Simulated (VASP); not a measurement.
The system is NbAs.

```
CELL_PARAMETERS angstrom
0.00000 2.92602 2.92602
2.92602 0.00000 2.92602
2.92602 2.92602 0.00000
ATOMIC_POSITIONS crystal
Nb 0.00000 0.00000 0.00000
As 0.25000 0.25000 0.25000
```

Base run:

| Property | Result |
| --- | --- |
| Program | VASP 6.6.1 |
| Functional | r2SCAN |
| Potentials or basis | VASP PAW PBE potentials, release 64 (Nb_sv, As) |
| Cutoff | 520 eV |
| k mesh | 12 × 12 × 12 |
| Occupations | gaussian, width 0.1 eV |
| Spin | collinear spin |
| Starting moments | [0.5, 0.0] μB |

Its results: pressure -0.1 GPa; net moment 1.41 μB per cell.

Q: The run is repeated on the same cell with these changes: further incar settings from ALGO = Normal; EDIFF = 1e-06; NBANDS = 20 to ALGO = Normal; EDIFF = 1e-07; NBANDS = 20; moments at the start from [0.5, 0.0] to [2.5, 0.0]. What comes out?

A: Pressure -3.1 GPa; net moment 0.00 μB per cell.

Caveats: the PAW data sets were made with another functional, which shifts forces and pressure a little; the cell stands under tension (at least some runs).

Timing: of two timed runs behind this (r2SCAN single point; inputs of 2 atoms), the shorter took 19 min of wall time and the longer 33 min, on one MPI rank of Intel Xeon 8259CL. Launch command: `mpirun -np 1 vasp_std > vasp.out`. The hosts were shared with other jobs.
